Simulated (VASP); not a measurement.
# CsMgF3 (Pm-3m) in VASP: single point with LDA

Aim: the single point of CsMgF3 with LDA.

Program: VASP 6.6.1. These are calculated values, not measurements. Logs are shortened: lines on timing, memory, paths and dates and some standing lists are left out, and cuts for length are marked.

## (1) The cell of the first run

It takes space group Pm-3m (No. 221, cubic). The conventional cell has a = 4.252 Å, b = 4.252 Å, c = 4.252 Å, α = 90.00°, β = 90.00°, γ = 90.00°. Cs (site symmetry m-3m) has 12 F at 3.01 Å and 8 Mg at 3.68 Å within 4.0 Å. Within 2.8 Å of Mg (site symmetry m-3m) lie 6 F at 2.13 Å. Within 2.8 Å of F (site symmetry 4/mmm) lie 2 Mg at 2.13 Å.

## (2) Single point, LDA

File INCAR:

```
SYSTEM = CsMgF3
PREC = Accurate
ENCUT = 600
EDIFF = 1E-6
ISMEAR = 0
SIGMA = 0.1
LREAL = .FALSE.
LASPH = .TRUE.
NELM = 120
ALGO = Normal
ISIF = 2
LWAVE = .FALSE.
LCHARG = .TRUE.
LELF = .TRUE.
LVHAR = .TRUE.
NBANDS = 24
GGA_COMPAT = .FALSE.
```

File KPOINTS:

```
Automatic mesh
0
G
  4 4 4
  0 0 0
```

File POSCAR:

```
CsMgF3
1.0
    4.2523070000      0.0000000000      0.0000000000
    0.0000000000      4.2523070000      0.0000000000
    0.0000000000      0.0000000000      4.2523070000
Cs Mg F
1 1 3
Direct
    0.0000000000      0.0000000000      0.0000000000
    0.5000000000      0.5000000000      0.5000000000
    0.0000000000      0.5000000000      0.5000000000
    0.5000000000      0.0000000000      0.5000000000
    0.5000000000      0.5000000000      0.0000000000
```

Potentials or basis: VASP PAW LDA potentials, release 64 (Cs_sv, Mg, F).

Started as:

```bash
$ cat potpaw_LDA.64/Cs_sv/POTCAR potpaw_LDA.64/Mg/POTCAR potpaw_LDA.64/F/POTCAR > POTCAR
$ mpirun -np 1 vasp_std > vasp.out
```

OUTCAR:

```text
SYSTEM = CsMgF3
   PREC = Accurate
   ENCUT = 600
   EDIFF = 1E-6
   ISMEAR = 0
   LREAL = .FALSE.
   LASPH = .TRUE.
   NELM = 120
   ISIF = 2

 ion  position               nearest neighbor table
   1  0.000  0.000  0.000-
   2  0.500  0.500  0.500-   3 2.13   4 2.13   5 2.13   5 2.13   4 2.13   3 2.13
   3  0.000  0.500  0.500-   2 2.13   2 2.13
   4  0.500  0.000  0.500-   2 2.13   2 2.13
   5  0.500  0.500  0.000-   2 2.13   2 2.13

  LATTYP: Found a simple cubic cell.
 ALAT       =     4.2523070000

  Lattice vectors:

 A1 = (   4.2523070000,   0.0000000000,   0.0000000000)
 A2 = (   0.0000000000,   4.2523070000,   0.0000000000)
 A3 = (   0.0000000000,   0.0000000000,   4.2523070000)

Analysis of symmetry for initial positions (statically):
=====================================================================
 Subroutine PRICEL returns:
 Original cell was already a primitive cell.

 Routine SETGRP: Setting up the symmetry group for a
 simple cubic supercell.

 Subroutine GETGRP returns: Found 48 space group operations
 (whereof 48 operations were pure point group operations)
 out of a pool of 48 trial point group operations.

The static configuration has the point symmetry O_h .

Analysis of symmetry for dynamics (positions and initial velocities):
=====================================================================
 Subroutine PRICEL returns:
 Original cell was already a primitive cell.

 Routine SETGRP: Setting up the symmetry group for a
 simple cubic supercell.

 Subroutine GETGRP returns: Found 48 space group operations
 (whereof 48 operations were pure point group operations)
 out of a pool of 48 trial point group operations.

The dynamic configuration has the point symmetry O_h .

 Subroutine INISYM returns: Found 48 space group operations
 (whereof 48 operations are pure point group operations),
 and found     1 'primitive' translations

----------------------------------------------------------------------------------------

                                     Primitive cell

  volume of cell :      76.8907

  direct lattice vectors                    reciprocal lattice vectors
     4.252307000  0.000000000  0.000000000     0.235166464  0.000000000  0.000000000
     0.000000000  4.252307000  0.000000000     0.000000000  0.235166464  0.000000000
     0.000000000  0.000000000  4.252307000     0.000000000  0.000000000  0.235166464

  length of vectors
     4.252307000  4.252307000  4.252307000     0.235166464  0.235166464  0.235166464

  position of ions in fractional coordinates (direct lattice)
     0.000000000  0.000000000  0.000000000
     0.500000000  0.500000000  0.500000000
     0.000000000  0.500000000  0.500000000
     0.500000000  0.000000000  0.500000000
     0.500000000  0.500000000  0.000000000

  ion indices of the primitive-cell ions
   primitive index   ion index
                 1           1
                 2           2
                 3           3
                 4           4
                 5           5

----------------------------------------------------------------------------------------

 KPOINTS: Automatic mesh

Automatic generation of k-mesh.
 Grid dimensions read from file:
 generate k-points for:    4    4    4

 Generating k-lattice:

  Cartesian coordinates                     Fractional coordinates (reciprocal lattice)
     0.058791616  0.000000000  0.000000000     0.250000000  0.000000000  0.000000000
     0.000000000  0.058791616  0.000000000     0.000000000  0.250000000  0.000000000
     0.000000000  0.000000000  0.058791616     0.000000000  0.000000000  0.250000000

  Length of vectors
     0.058791616  0.058791616  0.058791616

  Shift w.r.t. Gamma in fractional coordinates (k-lattice)
     0.000000000  0.000000000  0.000000000

 Subroutine IBZKPT returns following result:
 ===========================================

 Found     10 irreducible k-points:

 Following reciprocal coordinates:
            Coordinates               Weight
  0.000000  0.000000  0.000000      1.000000
  0.250000  0.000000  0.000000      6.000000
  0.500000  0.000000  0.000000      3.000000
  0.250000  0.250000  0.000000     12.000000
  0.500000  0.250000  0.000000     12.000000
  0.500000  0.500000  0.000000      3.000000
  0.250000  0.250000  0.250000      8.000000
  0.500000  0.250000  0.250000     12.000000
  0.500000  0.500000  0.250000      6.000000
  0.500000  0.500000  0.500000      1.000000
   k-points           NKPTS =     10   k-points in BZ     NKDIM =     10   number of bands    NBANDS=     24
   number of dos      NEDOS =    301   number of ions     NIONS =      5
   total plane-waves  NPLWV =  46656
   dimension x,y,z NGX =    36 NGY =   36 NGZ =   36
   dimension x,y,z NGXF=    72 NGYF=   72 NGZF=   72
   ions per type =               1   1   3
   NGX,Y,Z   is equivalent  to a cutoff of  14.07, 14.07, 14.07 a.u.
   NGXF,Y,Z  is equivalent  to a cutoff of  28.15, 28.15, 28.15 a.u.
 SYSTEM =  CsMgF3
   PREC   = accura    normal or accurate (medium, high low for compatibility)
   ISTART =      0    job   : 0-new  1-cont  2-samecut
   ICHARG =      2    charge: 1-file 2-atom 10-const
   ISPIN  =      1    spin polarized calculation?
   LNONCOLLINEAR =      F non collinear calculations
   LSORBIT =      F    spin-orbit coupling
   LASPH  =      T    aspherical Exc in radial PAW
   ENCUT  =  600.0 eV  44.10 Ry    6.64 a.u.   8.49  8.49  8.49*2*pi/ulx,y,z
   NELM   =    120;   NELMIN=  2; NELMDL= -5     # of ELM steps
   EDIFF  = 0.1E-05   stopping-criterion for ELM
   LREAL  =      F    real-space projection
   EDIFFG = 0.1E-04   stopping-criterion for IOM
   NSW    =      0    number of steps for IOM
   IBRION =     -1    ionic relax: 0-MD 1-quasi-New 2-CG
   NFREE  =      0    steps in history (QN), initial steepest desc. (CG)
   ISIF   =      2    stress and relaxation
   ISYM   =      2    0-nonsym 1-usesym 2-fastsym
   POTIM  = 0.5000    time-step for ionic-motion
   TEBEG  =    0.0;   TEEND  =   0.0 temperature during run
   PSTRESS=    0.0 pullay stress
   NELECT =      32.0000    total number of electrons
   NUPDOWN=      -1.0000    fix difference up-down
   EMIN   =  10.00;   EMAX   =-10.00  energy-range for DOS
   EFERMI =   0.00;   METHOD = LEGACY
   ISMEAR =     0;   SIGMA  =   0.10  broadening in eV -4-tet -1-fermi 0-gaus
   EFERMI_NEDOS =   21; number of points for ismear=-14 and -15
   IALGO  =     38    algorithm
   IMIX   =      4    mixing-type and parameters
     AMIX     =   0.40;   BMIX     =  1.00
     AMIX_MAG =   1.60;   BMIX_MAG =  1.00
  volume/ion in A,a.u.               =      15.38       103.78
  Fermi-wavevector in a.u.,A,eV,Ry     =   1.222269  2.309754 20.326316  1.493942
  Thomas-Fermi vector in A             =   2.357422
   LORBIT       =      0    0 simple, 1 ext, 2 COOP (PROOUT), +10 PAW based schemes
   GGA     = CA    functional components
   LHFCALC =     F    Hartree Fock is set to
   AEXX    =    0.0000 exact exchange contribution
   IVDW    =     0    specifies the selected vdW correction
   LEPSILON=     F    determine dielectric tensor
   LRPA    =     F    only Hartree local field effects (RPA)
 non-spin polarized calculation
 Gauss-broadening in eV      SIGMA  =   0.10
  energy-cutoff  :      600.00
  volume of cell :       76.89
 maximum number of plane-waves:      2612
 NGX is ok and might be reduce to    36

 number of electron      32.0000038 magnetization

 Free energy of the ion-electron system (eV)
  ---------------------------------------------------
  ext. energy  EPLUGINS =         0.00000000
  ---------------------------------------------------
  free energy    TOTEN  =       -26.28359020 eV

  energy without entropy =      -26.28359020  energy(sigma->0) =      -26.28359020

 E-fermi :  -0.9872     XC(G=0): -10.1454

 val. band max:       -1.4227149304   @ k =   0.0000   0.0000   0.0000
 cond. band min:       4.9258713169   @ k =   0.0000   0.0000   0.0000
 fundamental gap:      6.3485862473
 Fermi energy:        -0.9872268501

 k-point     1 :       0.0000    0.0000    0.0000
  band No.  band energies     occupation
      1     -21.0201      2.00000
      2     -20.3847      2.00000
      3     -20.3847      2.00000
      4     -17.9418      2.00000
      5      -5.5557      2.00000
      6      -5.5557      2.00000
[... 16 lines left out ...]
     23      11.1908      0.00000
     24      13.5007      0.00000

 k-point     2 :       0.2500    0.0000    0.0000
  band No.  band energies     occupation
      1     -20.9139      2.00000
      2     -20.4487      2.00000
      3     -20.3818      2.00000
      4     -17.9917      2.00000
      5      -5.4436      2.00000
      6      -5.3462      2.00000
[... 16 lines left out ...]
     23      10.9637      0.00000
     24      13.9070      0.00000

 k-point     3 :       0.5000    0.0000    0.0000
  band No.  band energies     occupation
      1     -20.7303      2.00000
      2     -20.5900      2.00000
      3     -20.3789      2.00000
      4     -18.0416      2.00000
      5      -5.3057      2.00000
      6      -5.0594      2.00000
[... 16 lines left out ...]
     23      12.6433      0.00000
     24      13.0814      0.00000
[... 136 lines left out ...]
 k-point     9 :       0.5000    0.5000    0.2500
  band No.  band energies     occupation
      1     -20.5329      2.00000
      2     -20.5248      2.00000
      3     -20.5248      2.00000
      4     -18.0483      2.00000
      5      -5.9686      2.00000
      6      -5.9686      2.00000
[... 16 lines left out ...]
     23      12.7332      0.00000
     24      12.8439      0.00000

 k-point    10 :       0.5000    0.5000    0.5000
  band No.  band energies     occupation
      1     -20.5185      2.00000
      2     -20.5185      2.00000
      3     -20.5185      2.00000
      4     -18.0142      2.00000
      5      -6.1883      2.00000
      6      -6.1883      2.00000
[... 16 lines left out ...]
     23      13.7580      0.00000
     24      13.7581      0.00000

------------------------ aborting loop because EDIFF is reached ----------------------------------------

  FORCE on cell =-STRESS in cart. coord.  units (eV):
  Direction    XX          YY          ZZ          XY          YZ          ZX
  --------------------------------------------------------------------------------------
  -------------------------------------------------------------------------------------
  Total       -3.5592932     -3.5592932     -3.5592932     -0.0000000     -0.0000000      0.0000000
  in kB      -74.1652592    -74.1652592    -74.1652592     -0.0000000     -0.0000000      0.0000000
  external PRESSURE =     -74.1652592 kB  Pullay stress =       0.0000000 kB

 VOLUME and BASIS-vectors are now :
 -----------------------------------------------------------------------------
  energy-cutoff  :      600.00
  volume of cell :       76.89
      direct lattice vectors                 reciprocal lattice vectors
     4.252307000  0.000000000  0.000000000     0.235166464  0.000000000  0.000000000
     0.000000000  4.252307000  0.000000000     0.000000000  0.235166464  0.000000000
     0.000000000  0.000000000  4.252307000     0.000000000  0.000000000  0.235166464

 POSITION                                       TOTAL-FORCE (eV/Angst)
 -----------------------------------------------------------------------------------
      0.00000      0.00000      0.00000         0.000000      0.000000      0.000000
      2.12615      2.12615      2.12615         0.000000      0.000000      0.000000
      0.00000      2.12615      2.12615         0.000000      0.000000      0.000000
      2.12615      0.00000      2.12615         0.000000      0.000000      0.000000
      2.12615      2.12615      0.00000         0.000000      0.000000      0.000000
 -----------------------------------------------------------------------------------
    total drift:                                0.000000      0.000000      0.000000

  FREE ENERGIE OF THE ION-ELECTRON SYSTEM (eV)
  ---------------------------------------------------
  free  energy   TOTEN  =       -26.2835901990 eV

  energy  without entropy=      -26.2835901990  energy(sigma->0) =      -26.28359020
```

It took 23 s on 1 thread of Intel Xeon 8259CL, shared host; peak memory 0.15 GiB.

Results:

| Quantity | Value |
| --- | --- |
| Free energy | -26.2836 eV |
| Pressure | -7.4 GPa |
| Band gap on the k mesh | 6.35 eV |

Caveat: the cell stands under tension; spin-orbit coupling is left out, which moves the levels of the heavy elements.
